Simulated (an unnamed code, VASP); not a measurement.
## TiCl2F: VASP beside the unnamed code

File INCAR:

```
SYSTEM = TiCl2F
ALGO = All
EDIFF = 1E-6
ENCUT = 800
GGA = PE
GGA_COMPAT = .FALSE.
ISEARCH = 1
ISIF = 2
ISMEAR = 0
ISPIN = 2
KPAR = 4
LASPH = .TRUE.
LCHARG = .FALSE.
LMAXMIX = 4
LORBIT = 11
LREAL = .FALSE.
LWAVE = .FALSE.
MAGMOM = 1 0 0 0
NBANDS = 28
NELM = 300
PREC = Accurate
SIGMA = 0.1
```

Contents of KPOINTS:

```
k-points
0
G
  6 6 4
  0 0 0
```

POSCAR

```
TiCl2F
1.0
    3.6662432500      0.0000000000      0.0000000000
    0.0000000000      3.6662432500      0.0000000000
    0.0000000000      0.0000000000      7.2341976700
Ti Cl F
1 2 1
Direct
    0.0000000000      0.0000000000      0.0000000000
    0.0000000000      0.0000000000      0.6362111000
    0.0000000000      0.0000000000      0.3637889000
    0.5000000000      0.5000000000      0.5000000000
```

Input for the unnamed code:

```yaml
crystal:
  lattice:
    - [3.66624325, 0.0, 0.0]
    - [0.0, 3.66624325, 0.0]
    - [0.0, 0.0, 7.23419767]
  atoms:
    - { symbol: Ti, position: [0.0, 0.0, 0.0], spin: 1.0 }
    - { symbol: Cl, position: [0.0, 0.0, 0.6362111] }
    - { symbol: Cl, position: [0.0, 0.0, 0.3637889] }
    - { symbol: F, position: [0.5, 0.5, 0.5] }
basis:
  ecutwfc: 420
kpoints:
  mp_grid: { grid: [6, 6, 4] }
hamiltonian:
  xc: pbe
scf:
  occupations: { method: gaussian, width: 0.1 }
  lower_state_search: "off"
output:
  forces: true
  stress: true
  eigenvalues: true
  populations: true
magnetization:
  spin_polarized: true
```

Alike in both runs: task single point; functional PBE; k mesh 6 × 6 × 4; occupations gaussian, width 0.1 eV; collinear spin.

|  | VASP | unnamed code |
| --- | --- | --- |
| version | VASP 6.6.1 | unnamed code |
| potentials or method | VASP PAW PBE potentials, release 64 (Ti_sv, Cl, F) | scalar-relativistic, plane waves, PAW |
| plane-wave cutoff (eV) | 800 | 420 |
| valence electrons in the cell | 33 | 33 |

```csv
,VASP,unnamed code,unnamed code less VASP
gap on the k mesh at the Fermi level (eV),none,none,-
pressure (GPa),-0.4,-0.1,+0.24
"traceless stress, the component that is largest in VASP (GPa)",-1.65,-1.31,+0.335
rms of the force components (eV/Å),2.189,2.278,+0.0893
net moment per atom (μB),0.46,0.45,-0.005
size of the moment on the site where the two differ most (μB),1.60,1.53,-0.069
```

Site moments also hang on the region over which each program counts them. Atom by atom the forces differ by 0.089 eV/Å (rms over components). A gap of «none» marks a metal or a gap that the smearing closes. The functional is the same, so the differences come from potentials, cutoffs and numerics.

Cost of the runs:

- unnamed code: 23 s of wall time on 1 thread of an Intel Xeon at 2.7 GHz, started by `dft run input.yaml --threads 1 --pin off --max-ram 2560MiB --backend cpu --events-out ev --progress --plain --runs-dir out`.

Each time is that of a single run on a shared host, so it is rough. A run may also have computed things that aren't shown. The unnamed code was a development build.
